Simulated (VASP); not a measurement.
# InSb (Pmmn) in VASP: a series of runs

Runs on InSb. Level: PBE. Tasks: single point, relaxation of the atoms.

All numbers are computed with VASP 6.6.1; they aren't measurements. Logs are shortened: lines on timing, memory, paths and dates and some standing lists are left out, and cuts for length are marked.

## (1) The cell of the first run

It takes space group Pmmn (No. 59, orthorhombic). The conventional cell has a = 5.392 Å, b = 5.750 Å, c = 3.083 Å, α = 90.00°, β = 90.00°, γ = 90.00°. Within 3.8 Å of In (site symmetry mm2) lie 6 Sb at 2.90 to 3.17 Å and 2 In at 3.08 Å. Sb (site symmetry mm2) has 6 In at 2.90 to 3.17 Å and 2 Sb at 3.08 Å within 3.8 Å.

## (2) Single point, PBE (23.90 Å³/atom)

The input, INCAR:

```
SYSTEM = InSb
PREC     = Accurate       ! precision mode
ENCUT    = 520            ! plane-wave cutoff, eV
EDIFF    = 1E-6           ! SCF threshold, eV
ISMEAR   = -1             ! smearing method
SIGMA    = 0.05           ! smearing width, eV
LREAL    = .FALSE.        ! projectors in reciprocal space
LASPH    = .TRUE.         ! aspherical terms in the spheres
NELM     = 100            ! most SCF steps
ALGO     = Normal         ! electronic algorithm
ISIF     = 2              ! what is computed and relaxed
LWAVE    = .FALSE.        ! write WAVECAR
LCHARG   = .TRUE.         ! write CHGCAR
GGA      = PE             ! functional
LELF     = .TRUE.         ! ELF
LVHAR    = .TRUE.       
NBANDS   = 26             ! bands
```

The input, KPOINTS:

```
regular mesh
0
G
  9 8 15
  0 0 0
```

The input, POSCAR:

```
InSb
1.0
    5.3924778551      0.0000000000      0.0000000000
    0.0000000000      5.7498289170      0.0000000000
    0.0000000000      0.0000000000      3.0832853594
In Sb
2 2
Direct
    0.0000000000      0.0000000000      0.1722389182
    0.5000000000      0.5000000000     -0.1722389182
    0.5000000000      0.0000000000      0.7149606498
    0.0000000000      0.5000000000      0.2850393502
```

Potentials or basis: VASP PAW PBE potentials, release 64 (In_d, Sb).

The run is started by

```bash
cat potpaw_PBE.64/In_d/POTCAR potpaw_PBE.64/Sb/POTCAR > POTCAR
mpirun -np 1 vasp_std > vasp.out
```

OUTCAR:

```text
SYSTEM = InSb
   PREC = Accurate
   ENCUT = 520
   EDIFF = 1E-6
   ISMEAR = -1
   LREAL = .FALSE.
   LASPH = .TRUE.
   NELM = 100
   ISIF = 2
   GGA = PE

 ion  position               nearest neighbor table
   1  0.000  0.000  0.172-   4 2.90   4 2.90   3 3.04   3 3.04   3 3.17   3 3.17
   2  0.500  0.500  0.828-   3 2.90   3 2.90   4 3.04   4 3.04   4 3.17   4 3.17
   3  0.500  0.000  0.715-   2 2.90   2 2.90   1 3.04   1 3.04   1 3.17   1 3.17
   4  0.000  0.500  0.285-   1 2.90   1 2.90   2 3.04   2 3.04   2 3.17   2 3.17

  LATTYP: Found a simple orthorhombic cell.
 ALAT       =     3.0832853594
 B/A-ratio  =     1.7489389487
 C/A-ratio  =     1.8648383937

  Lattice vectors:

 A1 = (   0.0000000000,   0.0000000000,   3.0832853594)
 A2 = (   5.3924778551,   0.0000000000,   0.0000000000)
 A3 = (   0.0000000000,   5.7498289170,   0.0000000000)

Analysis of symmetry for initial positions (statically):
=====================================================================
 Subroutine PRICEL returns:
 Original cell was already a primitive cell.

 Routine SETGRP: Setting up the symmetry group for a
 simple orthorhombic supercell.

 Subroutine GETGRP returns: Found  8 space group operations
 (whereof  4 operations were pure point group operations)
 out of a pool of  8 trial point group operations.

The static configuration has the point symmetry C_2v.
 The point group associated with its full space group is D_2h.

Analysis of symmetry for dynamics (positions and initial velocities):
=====================================================================
 Subroutine PRICEL returns:
 Original cell was already a primitive cell.

 Routine SETGRP: Setting up the symmetry group for a
 simple orthorhombic supercell.

 Subroutine GETGRP returns: Found  8 space group operations
 (whereof  4 operations were pure point group operations)
 out of a pool of  8 trial point group operations.

The dynamic configuration has the point symmetry C_2v.
 The point group associated with its full space group is D_2h.

 Subroutine INISYM returns: Found  8 space group operations
 (whereof  4 operations are pure point group operations),
 and found     1 'primitive' translations

----------------------------------------------------------------------------------------

                                     Primitive cell

  volume of cell :      95.5998

  direct lattice vectors                    reciprocal lattice vectors
     5.392477855  0.000000000  0.000000000     0.185443506  0.000000000  0.000000000
     0.000000000  5.749828917  0.000000000     0.000000000  0.173918218  0.000000000
     0.000000000  0.000000000  3.083285359     0.000000000  0.000000000  0.324329371

  length of vectors
     5.392477855  5.749828917  3.083285359     0.185443506  0.173918218  0.324329371

  position of ions in fractional coordinates (direct lattice)
     0.000000000  0.000000000  0.172238918
     0.500000000  0.500000000  0.827761082
     0.500000000  0.000000000  0.714960650
     0.000000000  0.500000000  0.285039350

  ion indices of the primitive-cell ions
   primitive index   ion index
                 1           1
                 2           2
                 3           3
                 4           4

----------------------------------------------------------------------------------------

 KPOINTS: regular mesh

Automatic generation of k-mesh.
 Grid dimensions read from file:
 generate k-points for:    9    8   15

 Generating k-lattice:

  Cartesian coordinates                     Fractional coordinates (reciprocal lattice)
     0.020604834  0.000000000  0.000000000     0.111111111  0.000000000  0.000000000
     0.000000000  0.021739777  0.000000000     0.000000000  0.125000000  0.000000000
     0.000000000  0.000000000  0.021621958     0.000000000  0.000000000  0.066666667

  Length of vectors
     0.020604834  0.021739777  0.021621958

  Shift w.r.t. Gamma in fractional coordinates (k-lattice)
     0.000000000  0.000000000  0.000000000

 Subroutine IBZKPT returns following result:
 ===========================================

 Found    200 irreducible k-points:

 Following reciprocal coordinates:
            Coordinates               Weight
  0.000000  0.000000  0.000000      1.000000
  0.111111  0.000000  0.000000      2.000000
  0.222222  0.000000  0.000000      2.000000
  0.333333  0.000000  0.000000      2.000000
  0.444444  0.000000  0.000000      2.000000
  0.000000  0.125000  0.000000      2.000000
[... 16 lines left out ...]
  0.222222  0.500000  0.000000      2.000000
  0.333333  0.500000  0.000000      2.000000
 [... further k-points ...]
   k-points           NKPTS =    200   k-points in BZ     NKDIM =    200   number of bands    NBANDS=     26
   number of dos      NEDOS =    301   number of ions     NIONS =      4
   total plane-waves  NPLWV =  46080
   dimension x,y,z NGX =    40 NGY =   48 NGZ =   24
   dimension x,y,z NGXF=    80 NGYF=   96 NGZF=   48
   ions per type =               2   2
   NGX,Y,Z   is equivalent  to a cutoff of  12.33, 13.88, 12.94 a.u.
   NGXF,Y,Z  is equivalent  to a cutoff of  24.66, 27.76, 25.88 a.u.
 SYSTEM =  InSb
   PREC   = accura    normal or accurate (medium, high low for compatibility)
   ISTART =      0    job   : 0-new  1-cont  2-samecut
   ICHARG =      2    charge: 1-file 2-atom 10-const
   ISPIN  =      1    spin polarized calculation?
   LNONCOLLINEAR =      F non collinear calculations
   LSORBIT =      F    spin-orbit coupling
   LASPH  =      T    aspherical Exc in radial PAW
   ENCUT  =  520.0 eV  38.22 Ry    6.18 a.u.  10.03 10.69  5.73*2*pi/ulx,y,z
   NELM   =    100;   NELMIN=  2; NELMDL= -5     # of ELM steps
   EDIFF  = 0.1E-05   stopping-criterion for ELM
   LREAL  =      F    real-space projection
   EDIFFG = 0.1E-04   stopping-criterion for IOM
   NSW    =      0    number of steps for IOM
   IBRION =     -1    ionic relax: 0-MD 1-quasi-New 2-CG
   NFREE  =      0    steps in history (QN), initial steepest desc. (CG)
   ISIF   =      2    stress and relaxation
   ISYM   =      2    0-nonsym 1-usesym 2-fastsym
   POTIM  = 0.5000    time-step for ionic-motion
   TEBEG  =    0.0;   TEEND  =   0.0 temperature during run
   PSTRESS=    0.0 pullay stress
   NELECT =      36.0000    total number of electrons
   NUPDOWN=      -1.0000    fix difference up-down
   EMIN   =  10.00;   EMAX   =-10.00  energy-range for DOS
   EFERMI =   0.00;   METHOD = LEGACY
   ISMEAR =    -1;   SIGMA  =   0.05  broadening in eV -4-tet -1-fermi 0-gaus
   EFERMI_NEDOS =   21; number of points for ismear=-14 and -15
   IALGO  =     38    algorithm
   IMIX   =      4    mixing-type and parameters
     AMIX     =   0.40;   BMIX     =  1.00
     AMIX_MAG =   1.60;   BMIX_MAG =  1.00
  volume/ion in A,a.u.               =      23.90       161.28
  Fermi-wavevector in a.u.,A,eV,Ry     =   1.182197  2.234029 19.015375  1.397591
  Thomas-Fermi vector in A             =   2.318456
   LORBIT       =      0    0 simple, 1 ext, 2 COOP (PROOUT), +10 PAW based schemes
   GGA     = PE    functional components
   LHFCALC =     F    Hartree Fock is set to
   AEXX    =    0.0000 exact exchange contribution
   IVDW    =     0    specifies the selected vdW correction
   LEPSILON=     F    determine dielectric tensor
   LRPA    =     F    only Hartree local field effects (RPA)
 non-spin polarized calculation
  energy-cutoff  :      520.00
  volume of cell :       95.60
 maximum number of plane-waves:      2599
   NGX = 21   NGY = 21   NGZ = 11

 number of electron      36.0000000 magnetization

 Free energy of the ion-electron system (eV)
  ---------------------------------------------------
  ext. energy  EPLUGINS =         0.00000000
  ---------------------------------------------------
  free energy    TOTEN  =       -12.84109515 eV

  energy without entropy =      -12.82679347  energy(sigma->0) =      -12.83394431

 E-fermi :   9.3713     XC(G=0): -10.6623

 val. band max:        9.3570510159   @ k =   0.1111   0.1250   0.4667
 cond. band min:       9.3722323268   @ k =   0.4444   0.0000   0.1333
 fundamental gap:      0.0151813110
 Fermi energy:         9.3712928195

 k-point     1 :       0.0000    0.0000    0.0000
  band No.  band energies     occupation
      1      -5.8040      2.00000
      2      -5.8007      2.00000
      3      -5.7266      2.00000
      4      -5.5118      2.00000
      5      -5.4901      2.00000
      6      -5.3989      2.00000
[... 18 lines left out ...]
     25      18.7060      0.00000
     26      19.3219      0.00000

 k-point     2 :       0.1111    0.0000    0.0000
  band No.  band energies     occupation
      1      -5.8019      2.00000
      2      -5.7999      2.00000
      3      -5.7183      2.00000
      4      -5.5091      2.00000
      5      -5.4936      2.00000
      6      -5.4031      2.00000
[... 18 lines left out ...]
     25      18.6897      0.00000
     26      18.9794      0.00000

 k-point     3 :       0.2222    0.0000    0.0000
  band No.  band energies     occupation
      1      -5.7980      2.00000
      2      -5.7979      2.00000
      3      -5.6933      2.00000
      4      -5.5057      2.00000
      5      -5.5011      2.00000
      6      -5.4149      2.00000
[... 18 lines left out ...]
     25      18.1308      0.00000
     26      18.2084      0.00000

 k-point     4 :       0.3333    0.0000    0.0000
  band No.  band energies     occupation
      1      -5.7959      2.00000
      2      -5.7951      2.00000
      3      -5.6541      2.00000
      4      -5.5289      2.00000
      5      -5.4882      2.00000
      6      -5.4321      2.00000
[... 18 lines left out ...]
     25      16.6198      0.00000
     26      17.3439      0.00000
[... 496 lines left out ...]
      1      -5.7856      2.00000
      2      -5.7856      2.00000
      3      -5.5926      2.00000
      4      -5.5926      2.00000
      5      -5.4621      2.00000
      6      -5.4621      2.00000
[... 18 lines left out ...]
     25      17.3695      0.00000
     26      17.3695      0.00000

 k-point    23 :       0.2222    0.5000    0.0000
  band No.  band energies     occupation
      1      -5.7857      2.00000
      2      -5.7857      2.00000
      3      -5.5796      2.00000
      4      -5.5796      2.00000
      5      -5.4639      2.00000
      6      -5.4639      2.00000
[... 18 lines left out ...]
     25      17.2166      0.00000
     26      17.2166      0.00000

 k-point    24 :       0.3333    0.5000    0.0000
  band No.  band energies     occupation
      1      -5.7858      2.00000
      2      -5.7858      2.00000
      3      -5.5649      2.00000
      4      -5.5649      2.00000
      5      -5.4659      2.00000
      6      -5.4659      2.00000
[... 18 lines left out ...]
     25      17.3100      0.00000
     26      17.3104      0.00000

 [... further k-points ...]

------------------------ aborting loop because EDIFF is reached ----------------------------------------

  FORCE on cell =-STRESS in cart. coord.  units (eV):
  Direction    XX          YY          ZZ          XY          YZ          ZX
  --------------------------------------------------------------------------------------
  -------------------------------------------------------------------------------------
  Total        6.3446634      7.1653311      7.2005257      0.0000000      0.0000000      0.0000000
  in kB      106.3315534    120.0852950    120.6751294      0.0000000      0.0000000      0.0000000
  external PRESSURE =     115.6973259 kB  Pullay stress =       0.0000000 kB

 VOLUME and BASIS-vectors are now :
 -----------------------------------------------------------------------------
  energy-cutoff  :      520.00
  volume of cell :       95.60
      direct lattice vectors                 reciprocal lattice vectors
     5.392477855  0.000000000  0.000000000     0.185443506  0.000000000  0.000000000
     0.000000000  5.749828917  0.000000000     0.000000000  0.173918218  0.000000000
     0.000000000  0.000000000  3.083285359     0.000000000  0.000000000  0.324329371

 POSITION                                       TOTAL-FORCE (eV/Angst)
 -----------------------------------------------------------------------------------
      0.00000      0.00000      0.53106         0.000000      0.000000      0.000237
      2.69624      2.87491      2.55222         0.000000      0.000000     -0.000237
      2.69624      0.00000      2.20443         0.000000      0.000000      0.000248
      0.00000      2.87491      0.87886         0.000000      0.000000     -0.000248
 -----------------------------------------------------------------------------------
    total drift:                               -0.000000      0.000000      0.000000

  FREE ENERGIE OF THE ION-ELECTRON SYSTEM (eV)
  ---------------------------------------------------
  free  energy   TOTEN  =       -12.8410951507 eV

  energy  without entropy=      -12.8267934738  energy(sigma->0) =      -12.83394431
```

Run time: 3 min. Hardware: 1 thread of AMD EPYC 9R45 (Zen 5), shared host; peak memory 0.5 GiB.

Results:

```yaml
Free_energy: -12.8411 eV
Pressure: 11.6 GPa
Band_gap_on_the_k_mesh: zero (bands 18 and 19 overlap by 3.67 eV)
```

Stress tensor (GPa, compression positive):
```
10.63  0.00  0.00
 0.00 12.01  0.00
 0.00  0.00 12.07
```

Levels at points of the mesh, in eV from the Fermi level:
```csv
k point,band 16,band 17,band 18,band 19,band 20,band 21
"(0.00, 0.00, 0.00)",-2.84,-2.71,-2.31,2.97,3.29,4.92
"(0.00, 0.50, 0.00)",-4.42,-0.35,-0.35,3.59,3.59,4.22
```

Caveat: the cell stands under pressure; spin-orbit coupling is left out, which moves the levels of the heavy elements.

(Continued in part 2 of 2.)

The gap in the log of VASP goes by the Fermi energy; the results here count the filled bands.